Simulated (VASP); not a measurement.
Crystal: ScGaN.

```
CELL_PARAMETERS angstrom
3.51985 0.00000 0.00000
-1.75992 3.04828 0.00000
0.00000 0.00000 5.07112
ATOMIC_POSITIONS crystal
Sc 0.66667 0.33333 0.50000
Ga 0.00000 0.00000 0.00000
N 0.33333 0.66667 0.50000
```

The cell was generated, and may not be a known phase.

* Program: VASP 6.6.1
* Task: relaxation of cell and atoms
* Functional: PBE
* Potentials or basis: VASP PAW PBE potentials, release 64 (Sc_sv, Ga_d, N)
* Cutoff: 600 eV
* k mesh: 18 × 18 × 10
* Occupations: gaussian, width 0.1 eV
* Spin: no spin polarisation

At the start: pressure 0.4 GPa; volume 18.14 Å³/atom.

Task: Where does the relaxation end?

Result: Over 9 steps the energy falls by 2.1 meV/atom and the volume is 17.76 Å³/atom (-2.1 %); space group P-6m2 (No. 187, to 0.1 Å) before and after.

The path:
| step | energy change (eV) | largest force (eV/Å) | pressure (GPa) | volume (Å³) |
| --- | --- | --- | --- | --- |
| 1 | 0.0000 | 0.0000 | 0.37 | 54.41 |
| 2 | -0.0017 | 0.0000 | -0.60 | 54.74 |
| 3 | -0.0017 | 0.0000 | -0.50 | 54.71 |
| 4 | -0.0033 | 0.0000 | -0.43 | 54.41 |
| 5 | -0.0062 | 0.0000 | -0.16 | 53.54 |
| 6 | -0.0064 | 0.0000 | -0.07 | 53.25 |
| 7 | -0.0064 | 0.0000 | -0.09 | 53.31 |
| 8 | -0.0064 | 0.0000 | 0.16 | 53.21 |
| 9 | -0.0064 | 0.0000 | 0.00 | 53.27 |

Final structure:
```xyz
3
Lattice="3.5412 0.0000 0.0000 -1.7706 3.0667 0.0000 0.0000 0.0000 4.9055" Properties=species:S:1:pos:R:3 pbc="T T T"
Sc    1.7706    1.0222    2.4527
Ga    0.0000    0.0000    0.0000
N     0.0000    2.0445    2.4527
```

Run time: the PBE cell relaxation behind this (3 atoms in its input) took 29 min (wall time) on one MPI rank of Intel Xeon Platinum 8375C (Ice Lake). Launch command: `mpirun -np 1 vasp_std > vasp.out`. The host was shared, so the time is rough.
